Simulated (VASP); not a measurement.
# TiN (rocksalt type) (Fm-3m) in VASP: a series of runs

TiN (rocksalt type) is run at these levels: PBEsol; tasks: single point, relaxation of cell and atoms.

All numbers are computed with VASP 6.6.1; they aren't measurements. Logs are shortened: lines on timing, memory, paths and dates and some standing lists are left out, and cuts for length are marked.

## Step 1: The cell of the first run

The structure is cubic, space group Fm-3m (No. 225). The conventional cell has a = 4.205 Å, b = 4.205 Å, c = 4.205 Å, α = 90.00°, β = 90.00°, γ = 90.00°. Within 2.8 Å of Ti (site symmetry m-3m) lie 6 N at 2.10 Å. N (site symmetry m-3m) has 6 Ti at 2.10 Å within 2.8 Å.

## Step 2: Single point, PBEsol (9.29 Å³/atom)

INCAR reads:

```
SYSTEM = TiN
  PREC = Accurate
  ENCUT = 600
  EDIFF = 1E-6
  ISMEAR = -1
  SIGMA = 0.1
  LREAL = .False.
  LASPH = .True.
  NELM = 120
  ALGO = Normal
  ISIF = 2
  LWAVE = .False.
  LCHARG = .False.
  GGA = PS
  NBANDS = 16
  GGA_COMPAT = .False.
```

KPOINTS reads:

```
Automatic mesh
0
Gamma
  17 17 17
  0 0 0
```

POSCAR reads:

```
TiN
1.0
    0.0000000000      2.1022721977      2.1022721977
    2.1022721977      0.0000000000      2.1022721977
    2.1022721977      2.1022721977      0.0000000000
Ti N
1 1
Direct
    0.0000000000      0.0000000000      0.0000000000
    0.5000000000      0.5000000000      0.5000000000
```

Potentials or basis: VASP PAW PBE potentials, release 64 (Ti_sv, N).

Command:

```sh
$ cat potpaw_PBE.64/Ti_sv/POTCAR potpaw_PBE.64/N/POTCAR > POTCAR
$ mpirun -np 1 vasp_std > vasp.out
```

OUTCAR:

```text
SYSTEM = TiN
   PREC = Accurate
   ENCUT = 600
   EDIFF = 1E-6
   ISMEAR = -1
   LREAL = .False.
   LASPH = .True.
   NELM = 120
   ISIF = 2
   GGA = PS

 ion  position               nearest neighbor table
   1  0.000  0.000  0.000-   2 2.10   2 2.10   2 2.10   2 2.10   2 2.10   2 2.10
   2  0.500  0.500  0.500-   1 2.10   1 2.10   1 2.10   1 2.10   1 2.10   1 2.10

  LATTYP: Found a face centered cubic cell.
 ALAT       =     4.2045443954

  Lattice vectors:

 A1 = (   0.0000000000,   2.1022721977,   2.1022721977)
 A2 = (   2.1022721977,   0.0000000000,   2.1022721977)
 A3 = (   2.1022721977,   2.1022721977,   0.0000000000)

Analysis of symmetry for initial positions (statically):
=====================================================================
 Subroutine PRICEL returns:
 Original cell was already a primitive cell.

 Routine SETGRP: Setting up the symmetry group for a
 face centered cubic supercell.

 Subroutine GETGRP returns: Found 48 space group operations
 (whereof 48 operations were pure point group operations)
 out of a pool of 48 trial point group operations.

The static configuration has the point symmetry O_h .

Analysis of symmetry for dynamics (positions and initial velocities):
=====================================================================
 Subroutine PRICEL returns:
 Original cell was already a primitive cell.

 Routine SETGRP: Setting up the symmetry group for a
 face centered cubic supercell.

 Subroutine GETGRP returns: Found 48 space group operations
 (whereof 48 operations were pure point group operations)
 out of a pool of 48 trial point group operations.

The dynamic configuration has the point symmetry O_h .

 Subroutine INISYM returns: Found 48 space group operations
 (whereof 48 operations are pure point group operations),
 and found     1 'primitive' translations

----------------------------------------------------------------------------------------

                                     Primitive cell

  volume of cell :      18.5822

  direct lattice vectors                    reciprocal lattice vectors
     0.000000000  2.102272198  2.102272198    -0.237837898  0.237837898  0.237837898
     2.102272198  0.000000000  2.102272198     0.237837898 -0.237837898  0.237837898
     2.102272198  2.102272198  0.000000000     0.237837898  0.237837898 -0.237837898

  length of vectors
     2.973061854  2.973061854  2.973061854     0.411947323  0.411947323  0.411947323

  position of ions in fractional coordinates (direct lattice)
     0.000000000  0.000000000  0.000000000
     0.500000000  0.500000000  0.500000000

  ion indices of the primitive-cell ions
   primitive index   ion index
                 1           1
                 2           2

----------------------------------------------------------------------------------------

 KPOINTS: Automatic mesh

Automatic generation of k-mesh.
 Grid dimensions read from file:
 generate k-points for:   17   17   17

 Generating k-lattice:

  Cartesian coordinates                     Fractional coordinates (reciprocal lattice)
    -0.013990465  0.013990465  0.013990465     0.058823529  0.000000000  0.000000000
     0.013990465 -0.013990465  0.013990465     0.000000000  0.058823529  0.000000000
     0.013990465  0.013990465 -0.013990465     0.000000000  0.000000000  0.058823529

  Length of vectors
     0.024232195  0.024232195  0.024232195

  Shift w.r.t. Gamma in fractional coordinates (k-lattice)
     0.000000000  0.000000000  0.000000000

 Subroutine IBZKPT returns following result:
 ===========================================

 Found    165 irreducible k-points:

 Following reciprocal coordinates:
            Coordinates               Weight
  0.000000  0.000000  0.000000      1.000000
  0.058824  0.000000  0.000000      8.000000
  0.117647  0.000000  0.000000      8.000000
  0.176471  0.000000  0.000000      8.000000
  0.235294  0.000000  0.000000      8.000000
  0.294118  0.000000  0.000000      8.000000
[... 16 lines left out ...]
 -0.176471  0.058824  0.000000     24.000000
 -0.117647  0.058824  0.000000     24.000000
 [... further k-points ...]
   k-points           NKPTS =    165   k-points in BZ     NKDIM =    165   number of bands    NBANDS=     16
   number of dos      NEDOS =    301   number of ions     NIONS =      2
   total plane-waves  NPLWV =  13824
   dimension x,y,z NGX =    24 NGY =   24 NGZ =   24
   dimension x,y,z NGXF=    48 NGYF=   48 NGZF=   48
   ions per type =               1   1
   NGX,Y,Z   is equivalent  to a cutoff of  13.42, 13.42, 13.42 a.u.
   NGXF,Y,Z  is equivalent  to a cutoff of  26.84, 26.84, 26.84 a.u.
 SYSTEM =  TiN
   PREC   = accura    normal or accurate (medium, high low for compatibility)
   ISTART =      0    job   : 0-new  1-cont  2-samecut
   ICHARG =      2    charge: 1-file 2-atom 10-const
   ISPIN  =      1    spin polarized calculation?
   LNONCOLLINEAR =      F non collinear calculations
   LSORBIT =      F    spin-orbit coupling
   LASPH  =      T    aspherical Exc in radial PAW
   ENCUT  =  600.0 eV  44.10 Ry    6.64 a.u.   5.94  5.94  5.94*2*pi/ulx,y,z
   NELM   =    120;   NELMIN=  2; NELMDL= -5     # of ELM steps
   EDIFF  = 0.1E-05   stopping-criterion for ELM
   LREAL  =      F    real-space projection
   EDIFFG = 0.1E-04   stopping-criterion for IOM
   NSW    =      0    number of steps for IOM
   IBRION =     -1    ionic relax: 0-MD 1-quasi-New 2-CG
   NFREE  =      0    steps in history (QN), initial steepest desc. (CG)
   ISIF   =      2    stress and relaxation
   ISYM   =      2    0-nonsym 1-usesym 2-fastsym
   POTIM  = 0.5000    time-step for ionic-motion
   TEBEG  =    0.0;   TEEND  =   0.0 temperature during run
   PSTRESS=    0.0 pullay stress
   NELECT =      17.0000    total number of electrons
   NUPDOWN=      -1.0000    fix difference up-down
   EMIN   =  10.00;   EMAX   =-10.00  energy-range for DOS
   EFERMI =   0.00;   METHOD = LEGACY
   ISMEAR =    -1;   SIGMA  =   0.10  broadening in eV -4-tet -1-fermi 0-gaus
   EFERMI_NEDOS =   21; number of points for ismear=-14 and -15
   IALGO  =     38    algorithm
   IMIX   =      4    mixing-type and parameters
     AMIX     =   0.40;   BMIX     =  1.00
     AMIX_MAG =   1.60;   BMIX_MAG =  1.00
  volume/ion in A,a.u.               =       9.29        62.70
  Fermi-wavevector in a.u.,A,eV,Ry     =   1.589250  3.003247 34.364442  2.525715
  Thomas-Fermi vector in A             =   2.688128
   LORBIT       =      0    0 simple, 1 ext, 2 COOP (PROOUT), +10 PAW based schemes
   GGA     = PS    functional components
   LHFCALC =     F    Hartree Fock is set to
   AEXX    =    0.0000 exact exchange contribution
   IVDW    =     0    specifies the selected vdW correction
   LEPSILON=     F    determine dielectric tensor
   LRPA    =     F    only Hartree local field effects (RPA)
 non-spin polarized calculation
  energy-cutoff  :      600.00
  volume of cell :       18.58
 maximum number of plane-waves:       632
   NGX = 11   NGY = 11   NGZ = 11

 number of electron      16.9999998 magnetization

 Free energy of the ion-electron system (eV)
  ---------------------------------------------------
  ext. energy  EPLUGINS =         0.00000000
  ---------------------------------------------------
  free energy    TOTEN  =       -20.79547119 eV

  energy without entropy =      -20.76907094  energy(sigma->0) =      -20.78227107

 E-fermi :  11.6653     XC(G=0): -13.3690

 val. band max:       11.6376654979   @ k =   0.1176   0.0588   0.0000
 cond. band min:      11.6691729395   @ k =  -0.1176   0.0588   0.0000
 fundamental gap:      0.0315074416
 Fermi energy:        11.6653362343

 k-point     1 :       0.0000    0.0000    0.0000
  band No.  band energies     occupation
      1     -45.8965      2.00000
      2     -21.9565      2.00000
      3     -21.9565      2.00000
      4     -21.9565      2.00000
      5      -5.5309      2.00000
      6       9.6196      2.00000
[... 8 lines left out ...]
     15      24.8064      0.00000
     16      31.7562      0.00000

 k-point     2 :       0.0588    0.0000    0.0000
  band No.  band energies     occupation
      1     -45.8927      2.00000
      2     -21.9824      2.00000
      3     -21.9586      2.00000
      4     -21.9586      2.00000
      5      -5.4591      2.00000
      6       9.1978      2.00000
[... 8 lines left out ...]
     15      24.8770      0.00000
     16      31.6467      0.00000

 k-point     3 :       0.1176    0.0000    0.0000
  band No.  band energies     occupation
      1     -45.8820      2.00000
      2     -22.0561      2.00000
      3     -21.9646      2.00000
      4     -21.9646      2.00000
      5      -5.2500      2.00000
      6       8.3224      2.00000
[... 8 lines left out ...]
     15      24.9970      0.00000
     16      31.3266      0.00000

 k-point     4 :       0.1765    0.0000    0.0000
  band No.  band energies     occupation
      1     -45.8657      2.00000
      2     -22.1661      2.00000
      3     -21.9737      2.00000
      4     -21.9737      2.00000
      5      -4.9219      2.00000
      6       7.3042      2.00000
[... 8 lines left out ...]
     15      24.9738      0.00000
     16      30.6720      0.00000
[... 324 lines left out ...]
 k-point    22 :      -0.2353    0.0588    0.0000
  band No.  band energies     occupation
      1     -45.8366      2.00000
      2     -22.3413      2.00000
      3     -22.0153      2.00000
      4     -21.9789      2.00000
      5      -4.3180      2.00000
      6       5.8568      2.00000
[... 8 lines left out ...]
     15      24.7343      0.00000
     16      28.7141      0.00000

 k-point    23 :      -0.1765    0.0588    0.0000
  band No.  band energies     occupation
      1     -45.8566      2.00000
      2     -22.2133      2.00000
      3     -22.0018      2.00000
      4     -21.9683      2.00000
      5      -4.7451      2.00000
      6       6.8080      2.00000
[... 8 lines left out ...]
     15      24.9408      0.00000
     16      29.5896      0.00000

 k-point    24 :      -0.1176    0.0588    0.0000
  band No.  band energies     occupation
      1     -45.8741      2.00000
      2     -22.0997      2.00000
      3     -21.9872      2.00000
      4     -21.9608      2.00000
      5      -5.0974      2.00000
      6       7.7540      2.00000
[... 8 lines left out ...]
     15      25.0468      0.00000
     16      30.3911      0.00000

 [... further k-points ...]

------------------------ aborting loop because EDIFF is reached ----------------------------------------

  FORCE on cell =-STRESS in cart. coord.  units (eV):
  Direction    XX          YY          ZZ          XY          YZ          ZX
  --------------------------------------------------------------------------------------
  -------------------------------------------------------------------------------------
  Total        0.0388303      0.0388303      0.0388303      0.0000000     -0.0000000     -0.0000000
  in kB        3.3479921      3.3479921      3.3479921      0.0000000     -0.0000000     -0.0000000
  external PRESSURE =       3.3479921 kB  Pullay stress =       0.0000000 kB

 VOLUME and BASIS-vectors are now :
 -----------------------------------------------------------------------------
  energy-cutoff  :      600.00
  volume of cell :       18.58
      direct lattice vectors                 reciprocal lattice vectors
     0.000000000  2.102272198  2.102272198    -0.237837898  0.237837898  0.237837898
     2.102272198  0.000000000  2.102272198     0.237837898 -0.237837898  0.237837898
     2.102272198  2.102272198  0.000000000     0.237837898  0.237837898 -0.237837898

 POSITION                                       TOTAL-FORCE (eV/Angst)
 -----------------------------------------------------------------------------------
      0.00000      0.00000      0.00000         0.000000      0.000000     -0.000000
      2.10227      2.10227      2.10227        -0.000000     -0.000000      0.000000
 -----------------------------------------------------------------------------------
    total drift:                                0.000000     -0.000000     -0.000000

  FREE ENERGIE OF THE ION-ELECTRON SYSTEM (eV)
  ---------------------------------------------------
  free  energy   TOTEN  =       -20.7954711927 eV

  energy  without entropy=      -20.7690709428  energy(sigma->0) =      -20.78227107
```

It took 34 s on 1 thread of Intel Xeon (Emerald Rapids), shared host; peak memory 0.19 GiB.

Results:

- Free energy: -20.7955 eV
- Pressure: 0.3 GPa
- Band gap on the k mesh: zero (an odd number of electrons rules out a gap without spin polarisation)

Levels at points of the mesh, in eV from the Fermi level:
```
           k point  band 6  band 7  band 8  band 9  band 10  band 11  band 12  band 13
(0.00, 0.00, 0.00)   -2.05   -2.05   -2.05   -0.65    -0.65    -0.65     0.60     0.60
```

Caveat: the PAW data sets were made with another functional, which shifts forces and pressure a little; an odd number of electrons without spin polarisation forces a metal; a magnetic or distorted state may lie lower.

## Step 3: Relaxation of cell and atoms, PBEsol

This run uses another cell than the first one, of 10.00 Å³/atom.

INCAR reads:

```
SYSTEM = TiN
PREC = Accurate ; ENCUT = 600
EDIFF = 1E-7 ; ISMEAR = -1
SIGMA = 0.1 ; LREAL = .False.
LASPH = .True. ; NELM = 120
ALGO = Normal ; ISIF = 3
LWAVE = .False. ; LCHARG = .False.
GGA = PS ; IBRION = 2
NSW = 60 ; EDIFFG = -0.005
GGA_COMPAT = .False. ; NELMIN = 4
```

KPOINTS is that of step 2.

POSCAR reads:

```
TiN
1.0
    0.0000000000      2.1544346900      2.1544346900
    2.1544346900      0.0000000000      2.1544346900
    2.1544346900      2.1544346900      0.0000000000
Ti N
1 1
Direct
    0.0000000000      0.0000000000      0.0000000000
    0.5000000000      0.5000000000      0.5000000000
```

Potentials or basis: VASP PAW PBE potentials, release 64 (Ti_sv, N).

Command:

```sh
$ cat potpaw_PBE.64/Ti_sv/POTCAR potpaw_PBE.64/N/POTCAR > POTCAR
$ mpirun -np 1 vasp_std > vasp.out
```

Wall time 2.5 min (1 thread of Intel Xeon (Emerald Rapids), shared host); peak memory 0.2 GiB.

It converged, with:

```
Free energy                           : -20.7985 eV
Relaxed volume                        : 9.30 Å³/atom
Relaxed cell                          : a = 2.974 Å, b = 2.974 Å, c = 2.974 Å, α = 60.00°, β = 60.00°, γ = 60.00°
Space group after relaxing (to 0.1 Å) : Fm-3m (No. 225)
Energy gained by relaxing             : 43.0 meV/atom
Ionic steps                           : 7
Pressure after relaxing               : 0.0 GPa
Band gap on the k mesh                : zero (an odd number of electrons rules out a gap without spin polarisation)
```

Step by step:
```csv
step,energy change (eV),largest force (eV/Å),pressure (GPa),volume (Å³)
1,0.0000,0.0000,-18.54,20.00
2,0.1002,0.0000,36.83,16.83
3,-0.0860,0.0000,-0.54,18.64
4,-0.0861,0.0000,-0.11,18.61
5,-0.0861,0.0000,0.33,18.58
6,-0.0861,0.0000,-0.34,18.63
7,-0.0861,0.0000,-0.01,18.60
```

Final structure:
```xyz
2
Lattice="0.0000 2.1030 2.1030 2.1030 0.0000 2.1030 2.1030 2.1030 0.0000" Properties=species:S:1:pos:R:3 pbc="T T T"
Ti    0.0000    0.0000    0.0000
N     2.1030    2.1030    2.1030
```

Levels at points of the mesh, in eV from the Fermi level:
```csv
k point,band 5,band 6,band 7,band 8,band 9,band 10,band 11,band 12
"(0.00, 0.00, 0.00)",-17.19,-2.04,-2.04,-2.04,-0.65,-0.65,-0.65,0.60
```

Caveat: the PAW data sets were made with another functional, which shifts forces and pressure a little; an odd number of electrons without spin polarisation forces a metal; a magnetic or distorted state may lie lower.

The gap in the log of VASP goes by the Fermi energy; the results here count the filled bands.